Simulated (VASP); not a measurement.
A run of VASP 6.6.1:

File INCAR:

```
SYSTEM = LiH20ClO10
ALGO = Normal ; EDIFF = 1E-6
ENCUT = 650 ; GGA = PE
GGA_COMPAT = .False. ; ISIF = 2
ISMEAR = -1 ; LASPH = .True.
LCHARG = .True. ; LELF = .True.
LREAL = Auto ; LVHAR = .True.
LWAVE = .False. ; NBANDS = 67
NELM = 120 ; PREC = Accurate
SIGMA = 0.05
```

File KPOINTS:

```
k-points
0
Gamma
  1 1 1
  0 0 0
```

Contents of POSCAR:

```
LiH20ClO10
1.0
    7.2329760000      0.0000000000      0.0000000000
    0.0000000000      7.2329760000      0.0000000000
    0.0000000000      0.0000000000      7.2329760000
O H Li Cl
10 20 1 1
Direct
    0.8678032389      0.2416570994      0.3007337505
    0.4927432360      0.6550692274     -0.0099129321
    0.1474773316      0.5069559197      0.7496499366
    0.8791678557      0.7253307629      0.3082548594
    0.0335546530      0.1205036488      0.7802873948
    0.2090011083      0.7565627205      0.4538933905
    0.4268782310     -0.0019632306      1.0983307562
    0.7193028153      0.9654393987      0.7517099462
    0.2503948582      0.3758342348      0.1524268849
    0.6866468242      0.5823467408      0.5864805856
    0.8889010554      0.2230064084      0.4343578632
    0.9987175403      0.2329469917      0.2611511500
    0.4582760955      0.7621759010      0.0573069785
    0.4202834352      0.5403723170      0.0492604980
    0.2525239957      0.4373165347      0.6804944465
    0.1455002754      0.6108135849      0.6550554018
    0.8622038840      0.8590378290      0.3074668020
    1.0016347351      0.7315107917      0.3822078215
    0.0655055402      0.1685336713      0.6651065896
    0.0012857778      0.2458047697      0.8277920458
    0.2681607128      0.8793061113      0.4224678749
    0.2991023335      0.6747430103      0.4001395829
    0.3846272959      0.0096917230      0.9732508445
    0.5563961501      0.0697638151      1.1025475544
    0.8417005670      1.0189719971      0.7209342323
    0.6248880129      1.0707349229      0.7382300176
    0.2267807884      0.4056006822      0.0173925643
    0.3057109549      0.2513211713      0.1388225262
    0.6159290450      0.4575018637      0.5600737511
    0.7561894302      0.6067212168      0.4789038426
    0.6830383510      0.7141873552     -0.1802024506
    0.4479345708      0.2421409942      0.6206712147
```

Potentials or basis: VASP PAW PBE potentials, release 64 (O, H, Li_sv, Cl).

Run with:

```console
$ cat potpaw_PBE.64/O/POTCAR potpaw_PBE.64/H/POTCAR potpaw_PBE.64/Li_sv/POTCAR potpaw_PBE.64/Cl/POTCAR > POTCAR
$ mpirun -np 1 vasp_gam > vasp.out
```

Hardware: 1 thread of Intel Xeon 8481C (shared host).

Task: How long does it take, and how much memory?

Result: Wall time 2.3 min on 1 thread of Intel Xeon 8481C (shared host), peak memory 0.46 GiB. Counts: scf iterations 16, k points 1.
